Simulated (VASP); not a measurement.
# SiO2 (I-42d) in VASP: further runs

SiO2 is run at these levels: r2SCAN; tasks: single point.

Program: VASP 6.6.1. These are calculated values, not measurements. Logs are shortened: lines on timing, memory, paths and dates and some standing lists are left out, and cuts for length are marked.

**1. The cell of the first run**

It takes space group I-42d (No. 122, tetragonal). Conventional cell: a = 5.268 Å, b = 5.268 Å, c = 7.451 Å, α = 90.00°, β = 90.00°, γ = 90.00°. Si (site symmetry -4) has 4 O at 1.61 Å within 2.1 Å. O (site symmetry 2) has 2 Si at 1.61 Å within 2.1 Å.

**2. Single point, r2SCAN**

Input file POSCAR:

```
SiO2
1.0
   -2.6342319182      2.6342319182      3.7257453236
    2.6342319182     -2.6342319182      3.7257453236
    2.6342319182      2.6342319182     -3.7257453236
Si O
2 4
Direct
    0.0000000000      0.0000000000      0.0000000000
    0.7500000000      0.2500000000      0.5000000000
    0.3750000000      0.1265325304      0.2515325304
    0.8765325304      0.6250000000      0.7515325304
    0.8734674696      0.1250000000      0.2484674696
    0.8750000000      0.1234674696      0.7484674696
```

Input file INCAR.step1:

```
PREC = Accurate
ENCUT = 520
ISMEAR = 0
SIGMA = 0.02
LREAL = False
LASPH = True
NELM = 80
NBANDS = 25
GGA = PE
ALGO = Normal
EDIFF = 1E-4
LWAVE = True
LCHARG = False
```

Input file INCAR.step2:

```
PREC = Accurate
ENCUT = 520
EDIFF = 1E-7
ISMEAR = 0
SIGMA = 0.02
LREAL = False
LASPH = True
NELM = 80
ALGO = Normal
ISIF = 2
LWAVE = False
LCHARG = False
METAGGA = R2SCAN
LMIXTAU = True
NBANDS = 25
ISTART = 1
```

Input file KPOINTS:

```
Automatic mesh
0
Gamma
  6 6 6
```

Potentials or basis: VASP PAW PBE potentials, release 64 (Si, O).

Run with:

```
> cat potpaw_PBE.64/Si/POTCAR potpaw_PBE.64/O/POTCAR > POTCAR
> cp INCAR.step1 INCAR
> mpirun -np 1 vasp_std > vasp.out
> cp INCAR.step2 INCAR
> mpirun -np 1 vasp_std > vasp.out
```

OUTCAR:

```text
PREC = Accurate
   ENCUT = 520
   EDIFF = 1E-7
   ISMEAR = 0
   LREAL = False
   LASPH = True
   NELM = 80
   ISIF = 2
   METAGGA = R2SCAN
   ISTART = 1

 ion  position               nearest neighbor table
   1  0.000  0.000  0.000-   5 1.61   6 1.61   3 1.61   4 1.61
   2  0.750  0.250  0.500-   5 1.61   6 1.61   3 1.61   4 1.61
   3  0.375  0.127  0.252-   1 1.61   2 1.61
   4  0.877  0.625  0.752-   1 1.61   2 1.61
   5  0.873  0.125  0.248-   1 1.61   2 1.61
   6  0.875  0.123  0.748-   1 1.61   2 1.61

  LATTYP: Found a body centered tetragonal cell.
 ALAT       =     5.2684638364
 C/A-ratio  =     1.4143573684

  Lattice vectors:

 A1 = (  -2.6342319182,   2.6342319182,   3.7257453236)
 A2 = (   2.6342319182,  -2.6342319182,   3.7257453236)
 A3 = (   2.6342319182,   2.6342319182,  -3.7257453236)

Analysis of symmetry for initial positions (statically):
=====================================================================
 Subroutine PRICEL returns:
 Original cell was already a primitive cell.

 Routine SETGRP: Setting up the symmetry group for a
 body centered tetragonal supercell.

 Subroutine GETGRP returns: Found  8 space group operations
 (whereof  4 operations were pure point group operations)
 out of a pool of 16 trial point group operations.

The static configuration has the point symmetry S_4 .
 The point group associated with its full space group is D_2d.

Analysis of symmetry for dynamics (positions and initial velocities):
=====================================================================
 Subroutine PRICEL returns:
 Original cell was already a primitive cell.

 Routine SETGRP: Setting up the symmetry group for a
 body centered tetragonal supercell.

 Subroutine GETGRP returns: Found  8 space group operations
 (whereof  4 operations were pure point group operations)
 out of a pool of 16 trial point group operations.

The dynamic configuration has the point symmetry S_4 .
 The point group associated with its full space group is D_2d.

 Subroutine INISYM returns: Found  8 space group operations
 (whereof  4 operations are pure point group operations),
 and found     1 'primitive' translations

----------------------------------------------------------------------------------------

                                     Primitive cell

  volume of cell :     103.4144

  direct lattice vectors                    reciprocal lattice vectors
    -2.634231918  2.634231918  3.725745324     0.000000000  0.189808648  0.134201336
     2.634231918 -2.634231918  3.725745324     0.189808648  0.000000000  0.134201336
     2.634231918  2.634231918 -3.725745324     0.189808648  0.189808648  0.000000000

  length of vectors
     5.268731708  5.268731708  5.268731708     0.232459290  0.232459290  0.268429965

  position of ions in fractional coordinates (direct lattice)
     0.000000000  0.000000000  0.000000000
     0.750000000  0.250000000  0.500000000
     0.375000000  0.126532530  0.251532530
     0.876532530  0.625000000  0.751532530
     0.873467470  0.125000000  0.248467470
     0.875000000  0.123467470  0.748467470

  ion indices of the primitive-cell ions
   primitive index   ion index
                 1           1
                 2           2
                 3           3
                 4           4
                 5           5
                 6           6

----------------------------------------------------------------------------------------

 KPOINTS: Automatic mesh

Automatic generation of k-mesh.
 Grid dimensions read from file:
 generate k-points for:    6    6    6

 Generating k-lattice:

  Cartesian coordinates                     Fractional coordinates (reciprocal lattice)
     0.000000000  0.031634775  0.022366889     0.166666667  0.000000000 -0.000000000
     0.031634775  0.000000000  0.022366889     0.000000000  0.166666667 -0.000000000
     0.031634775  0.031634775  0.000000000     0.000000000  0.000000000  0.166666667

  Length of vectors
     0.038743215  0.038743215  0.044738327

  Shift w.r.t. Gamma in fractional coordinates (k-lattice)
     0.000000000  0.000000000  0.000000000

 Subroutine IBZKPT returns following result:
 ===========================================

 Found     30 irreducible k-points:

 Following reciprocal coordinates:
            Coordinates               Weight
  0.000000  0.000000  0.000000      1.000000
  0.166667 -0.000000  0.000000      8.000000
  0.333333  0.000000  0.000000      8.000000
  0.500000  0.000000 -0.000000      4.000000
  0.166667  0.166667  0.000000      8.000000
  0.333333  0.166667  0.000000     16.000000
[... 16 lines left out ...]
 -0.333333 -0.333333  0.166667      8.000000
 -0.166667 -0.333333  0.166667      8.000000
 [... further k-points ...]
   k-points           NKPTS =     30   k-points in BZ     NKDIM =     30   number of bands    NBANDS=     25
   number of dos      NEDOS =    301   number of ions     NIONS =      6
   total plane-waves  NPLWV =  64000
   dimension x,y,z NGX =    40 NGY =   40 NGZ =   40
   dimension x,y,z NGXF=    80 NGYF=   80 NGZF=   80
   ions per type =               2   4
   NGX,Y,Z   is equivalent  to a cutoff of  12.62, 12.62, 12.62 a.u.
   NGXF,Y,Z  is equivalent  to a cutoff of  25.24, 25.24, 25.24 a.u.
 SYSTEM =  unknown system
   PREC   = accura    normal or accurate (medium, high low for compatibility)
   ISTART =      1    job   : 0-new  1-cont  2-samecut
   ICHARG =      0    charge: 1-file 2-atom 10-const
   ISPIN  =      1    spin polarized calculation?
   LNONCOLLINEAR =      F non collinear calculations
   LSORBIT =      F    spin-orbit coupling
   LASPH  =      T    aspherical Exc in radial PAW
   ENCUT  =  520.0 eV  38.22 Ry    6.18 a.u.   9.80  9.80  9.80*2*pi/ulx,y,z
   NELM   =     80;   NELMIN=  2; NELMDL=  0     # of ELM steps
   EDIFF  = 0.1E-06   stopping-criterion for ELM
   LREAL  =      F    real-space projection
   EDIFFG = 0.1E-05   stopping-criterion for IOM
   NSW    =      0    number of steps for IOM
   IBRION =     -1    ionic relax: 0-MD 1-quasi-New 2-CG
   NFREE  =      0    steps in history (QN), initial steepest desc. (CG)
   ISIF   =      2    stress and relaxation
   ISYM   =      2    0-nonsym 1-usesym 2-fastsym
   POTIM  = 0.5000    time-step for ionic-motion
   TEBEG  =    0.0;   TEEND  =   0.0 temperature during run
   PSTRESS=    0.0 pullay stress
   NELECT =      32.0000    total number of electrons
   NUPDOWN=      -1.0000    fix difference up-down
   EMIN   =  10.00;   EMAX   =-10.00  energy-range for DOS
   EFERMI =   0.00;   METHOD = LEGACY
   ISMEAR =     0;   SIGMA  =   0.02  broadening in eV -4-tet -1-fermi 0-gaus
   EFERMI_NEDOS =   21; number of points for ismear=-14 and -15
   IALGO  =     38    algorithm
   IMIX   =      4    mixing-type and parameters
     AMIX     =   0.40;   BMIX     =  1.00
     AMIX_MAG =   1.60;   BMIX_MAG =  1.00
  volume/ion in A,a.u.               =      17.24       116.31
  Fermi-wavevector in a.u.,A,eV,Ry     =   1.107298  2.092489 16.682217  1.226108
  Thomas-Fermi vector in A             =   2.243810
   LORBIT       =      0    0 simple, 1 ext, 2 COOP (PROOUT), +10 PAW based schemes
   METAGGA = R2SCAN    functional components
   LHFCALC =     F    Hartree Fock is set to
   AEXX    =    0.0000 exact exchange contribution
   IVDW    =     0    specifies the selected vdW correction
   LEPSILON=     F    determine dielectric tensor
   LRPA    =     F    only Hartree local field effects (RPA)
 non-spin polarized calculation
 Gauss-broadening in eV      SIGMA  =   0.02
  energy-cutoff  :      520.00
  volume of cell :      103.41
 maximum number of plane-waves:      2798
   NGX = 19   NGY = 19   NGZ = 19

 number of electron      32.0000006 magnetization

 Free energy of the ion-electron system (eV)
  ---------------------------------------------------
  ext. energy  EPLUGINS =         0.00000000
  ---------------------------------------------------
  free energy    TOTEN  =       -59.48518045 eV

  energy without entropy =      -59.48518045  energy(sigma->0) =      -59.48518045

 E-fermi :  -1.2456     XC(G=0):  -7.7541

 val. band max:       -1.3868306482   @ k =   0.5000   0.0000  -0.0000
 cond. band min:       4.6037384696   @ k =   0.0000   0.0000   0.0000
 fundamental gap:      5.9905691178
 Fermi energy:        -1.2456249310

 k-point     1 :       0.0000    0.0000    0.0000
  band No.  band energies     occupation
      1     -21.7322      2.00000
      2     -19.7780      2.00000
      3     -19.7778      2.00000
      4     -19.7778      2.00000
      5     -11.5424      2.00000
      6      -7.4116      2.00000
[... 17 lines left out ...]
     24      11.2776      0.00000
     25      11.9274      0.00000

 k-point     2 :       0.1667   -0.0000    0.0000
  band No.  band energies     occupation
      1     -21.6571      2.00000
      2     -19.9110      2.00000
      3     -19.7803      2.00000
      4     -19.7801      2.00000
      5     -11.3074      2.00000
      6      -7.5237      2.00000
[... 17 lines left out ...]
     24      11.3893      0.00000
     25      12.7440      0.00000

 k-point     3 :       0.3333    0.0000    0.0000
  band No.  band energies     occupation
      1     -21.4673      2.00000
      2     -20.2112      2.00000
      3     -19.7849      2.00000
      4     -19.7847      2.00000
      5     -10.7661      2.00000
      6      -7.8279      2.00000
[... 552 lines left out ...]
 k-point    23 :      -0.3333   -0.3333    0.1667
  band No.  band energies     occupation
      1     -21.2791      2.00000
      2     -20.4605      2.00000
      3     -19.7949      2.00000
      4     -19.7905      2.00000
      5     -10.2456      2.00000
      6      -8.3714      2.00000
[... 17 lines left out ...]
     24      11.9510      0.00000
     25      11.9833      0.00000

 k-point    24 :      -0.1667   -0.3333    0.1667
  band No.  band energies     occupation
      1     -21.4682      2.00000
      2     -20.2054      2.00000
      3     -19.7875      2.00000
      4     -19.7874      2.00000
      5     -10.7544      2.00000
      6      -7.9375      2.00000
[... 17 lines left out ...]
     24      11.4641      0.00000
     25      12.5119      0.00000

 [... further k-points ...]

------------------------ aborting loop because EDIFF is reached ----------------------------------------

  FORCE on cell =-STRESS in cart. coord.  units (eV):
  Direction    XX          YY          ZZ          XY          YZ          ZX
  --------------------------------------------------------------------------------------
  -------------------------------------------------------------------------------------
  Total       -1.9085250     -1.9085250     -1.9122768      0.0000000     -0.0000000      0.0000000
  in kB      -29.5683613    -29.5683613    -29.6264878      0.0000000     -0.0000000      0.0000000
  external PRESSURE =     -29.5877368 kB  Pullay stress =       0.0000000 kB

 VOLUME and BASIS-vectors are now :
 -----------------------------------------------------------------------------
  energy-cutoff  :      520.00
  volume of cell :      103.41
      direct lattice vectors                 reciprocal lattice vectors
    -2.634231918  2.634231918  3.725745324     0.000000000  0.189808648  0.134201336
     2.634231918 -2.634231918  3.725745324     0.189808648  0.000000000  0.134201336
     2.634231918  2.634231918 -3.725745324     0.189808648  0.189808648  0.000000000

 POSITION                                       TOTAL-FORCE (eV/Angst)
 -----------------------------------------------------------------------------------
      0.00000      0.00000      0.00000         0.000000     -0.000000     -0.000000
     -0.00000      2.63423      1.86287        -0.000000     -0.000000      0.000000
      0.00807      1.31712      0.93144        -0.000315     -0.000000     -0.000000
      1.31712      2.64231      2.79431         0.000000     -0.000315     -0.000000
     -1.31712      2.62616      2.79431        -0.000000      0.000315      0.000000
     -0.00807      3.95135      0.93144         0.000315     -0.000000      0.000000
 -----------------------------------------------------------------------------------
    total drift:                                0.000002      0.000002      0.000002

  FREE ENERGIE OF THE ION-ELECTRON SYSTEM (eV)
  ---------------------------------------------------
  free  energy   TOTEN  =       -59.4851804509 eV

  energy  without entropy=      -59.4851804509  energy(sigma->0) =      -59.48518045
```

Run time: 3 min. Hardware: 1 thread of Intel Xeon Platinum 8488C (Sapphire Rapids), shared host; peak memory 0.27 GiB.

What came out:

| Quantity | Value |
| --- | --- |
| Free energy | -59.4852 eV |
| Pressure | -3.0 GPa |
| Band gap on the k mesh | 5.99 eV (least direct gap 6.00 eV) |

Caveat: the PAW data sets were made with another functional, which shifts forces and pressure a little. A k mesh can miss the band edges.

**3. Single point, r2SCAN**

POSCAR is that of step 2.

Input file INCAR.step1:

```
SYSTEM = SiO2
PREC = Accurate
ENCUT = 520
ISMEAR = 0
SIGMA = 0.02
LREAL = .False.
LASPH = .True.
NELM = 100
NBANDS = 25
GGA = PE
ALGO = Normal
EDIFF = 1E-4
LWAVE = .True.
LCHARG = .False.
```

Input file INCAR.step2:

```
SYSTEM = SiO2
PREC = Accurate
ENCUT = 520
EDIFF = 1E-6
ISMEAR = 0
SIGMA = 0.02
LREAL = .False.
LASPH = .True.
NELM = 100
ALGO = Normal
ISIF = 2
LWAVE = .False.
LCHARG = .False.
METAGGA = R2SCAN
LMIXTAU = .True.
NBANDS = 25
ISTART = 1
```

Input file KPOINTS:

```
regular mesh
0
Gamma
  6 6 6
  0 0 0
```

Potentials or basis: VASP PAW PBE potentials, release 64 (Si, O).

Run with:

```
> cat potpaw_PBE.64/Si/POTCAR potpaw_PBE.64/O/POTCAR > POTCAR
> cp INCAR.step1 INCAR
> mpirun -np 1 vasp_std > vasp.out
> cp INCAR.step2 INCAR
> mpirun -np 1 vasp_std > vasp.out
```

It took 2.9 min on 1 thread of Intel Xeon Platinum 8488C (Sapphire Rapids), shared host; peak memory 0.27 GiB.

The run converged. Its results:

* Free energy: -59.4852 eV
* Pressure: -3.0 GPa
* Band gap on the k mesh: 5.99 eV (least direct gap 6.00 eV)

Levels at points of the mesh, in eV from the valence-band top:
| k point | band 14 | band 15 | band 16 | band 17 | band 18 | band 19 |
| --- | --- | --- | --- | --- | --- | --- |
| (0.00, 0.00, 0.00) | -0.01 | -0.01 | -0.01 | 5.99 | 9.54 | 9.57 |
| (0.50, 0.00, 0.00) | -0.99 | -0.99 | 0.00 | 8.34 | 8.58 | 9.23 |
| (0.50, 0.50, 0.00) | -1.42 | -0.66 | -0.66 | 8.89 | 8.89 | 11.23 |
| (0.50, 0.50, 0.50) | -1.42 | -0.66 | -0.66 | 8.89 | 8.89 | 11.23 |

Caveat: the PAW data sets were made with another functional, which shifts forces and pressure a little.
